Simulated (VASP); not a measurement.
# BaO: electric field gradients with LDA

Crystal: BaO.

```
Ba O
1.0
     0.00000    2.75000    2.77750
     2.75000    0.00000    2.77750
     2.75000    2.75000    0.00000
Ba O
1 1
Direct
  0.00000 0.00000 0.00000
  0.50000 0.50000 0.50000
```

This cell differs from its parent crystal: zz strain of +1 %.

```json
{"Program": "VASP 6.6.1", "Task": "electric field gradients", "Functional": "LDA", "Potentials or basis": "VASP PAW LDA potentials, release 64 (Ba_sv, O_h)", "Cutoff": "1000 eV", "k mesh": "8 × 8 × 8", "Occupations": "fermi-dirac, width 0.02 eV", "Spin": "no spin polarisation", "Dipole correction": "no", "Further INCAR settings": "ALGO = Normal; EDIFF = 1e-08; NBANDS = 15"}
```

```json
{
  "Pressure": "-1.6 GPa",
  "Band gap on the k mesh": "1.75 eV",
  "Largest electric field gradient by atom": "Ba +16.5; O +4.0 V/Å²"
}
```

Stress tensor (GPa, compression positive):
```
-1.28  0.00  0.00
 0.00 -1.28  0.00
 0.00  0.00 -2.26
```

Levels at points of the mesh, in eV from the valence-band top:
```tsv
k point	band 5	band 6	band 7	band 8	band 9	band 10	band 11	band 12
(0.00, 0.00, 0.00)	-10.26	-0.45	-0.40	-0.40	3.35	4.53	4.60	4.60
(0.50, 0.00, 0.00)	-10.37	-2.15	-1.59	-1.59	4.81	7.13	7.15	8.00
(0.50, 0.50, 0.00)	-10.87	-0.20	-0.20	-0.06	1.79	5.96	8.96	9.20
(0.50, 0.00, 0.50)	-10.88	-0.25	-0.18	0.00	1.75	5.96	8.94	9.21
```

Electric field gradients, principal values (V/Å²):
```tsv
atom	least	middle	greatest (by size)
1 Ba	-8.226	-8.226	16.451
2 O	-1.985	-1.986	3.971
```

It took 110 s on 1 thread of Intel(R) Xeon(R) Platinum 8375C CPU @ 2.90GHz (Ice Lake) (shared host), peak memory 0.27 GiB.

Caveat: the cell differs from its parent crystal (zz strain of +1 %); without QUAD_EFG the Cq values of the log hold for a quadrupole moment of 1 mb, not for the nuclei; spin-orbit coupling is left out, which moves the levels of the heavy elements. A k mesh can miss the band edges.
